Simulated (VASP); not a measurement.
MnGaC6N6, 14 atoms in the cell. Symmetry: Fm-3m, No. 225, cubic system. Conventional cell: a = 10.192 Å, b = 10.192 Å, c = 10.192 Å, α = 90.00°, β = 90.00°, γ = 90.00°. Within 2.7 Å of Mn (site symmetry m-3m) lie 6 N at 2.03 Å. Within 2.5 Å of Ga (site symmetry m-3m) lie 6 C at 1.90 Å. C (site symmetry 4mm) has 1 N at 1.17 Å within 1.6 Å. Within 1.6 Å of N (site symmetry 4mm) lie 1 C at 1.17 Å. 

```yaml
Program: VASP 6.6.1
Task: single point
Functional: PBE
Potentials_or_basis: VASP PAW PBE potentials, release 64 (Mn_pv, Ga_d, C, N)
Cutoff: 520 eV
k_mesh: 4 × 4 × 4
Occupations: gaussian, width 0.1 eV
Spin: collinear spin, ferromagnetic start
Starting_moments: "[4.0, 0.0, 0.0, 0.0, 0.0, 0.0, 0.0, 0.0, 0.0, 0.0, 0.0, 0.0, 0.0, 0.0] μB"
Dipole_correction: no
Further_INCAR_settings: ALGO = Normal; EDIFF = 1e-06; NBANDS = 57
```

Potentials or basis: VASP PAW PBE potentials, release 64 (Mn_pv, Ga_d, C, N).

Command:

```bash
$ cat potpaw_PBE.64/Mn_pv/POTCAR potpaw_PBE.64/Ga_d/POTCAR potpaw_PBE.64/C/POTCAR potpaw_PBE.64/N/POTCAR > POTCAR
$ mpirun -np 1 vasp_std > vasp.out
```

Hardware: 1 thread of Intel Xeon 8481C, on a shared host.

**Question.** How long does it take, and how much memory?

**Answer.** Wall time 4.7 min on 1 thread of Intel Xeon 8481C, on a shared host, peak memory 0.63 GiB. Counts: scf iterations 19, k points 8.
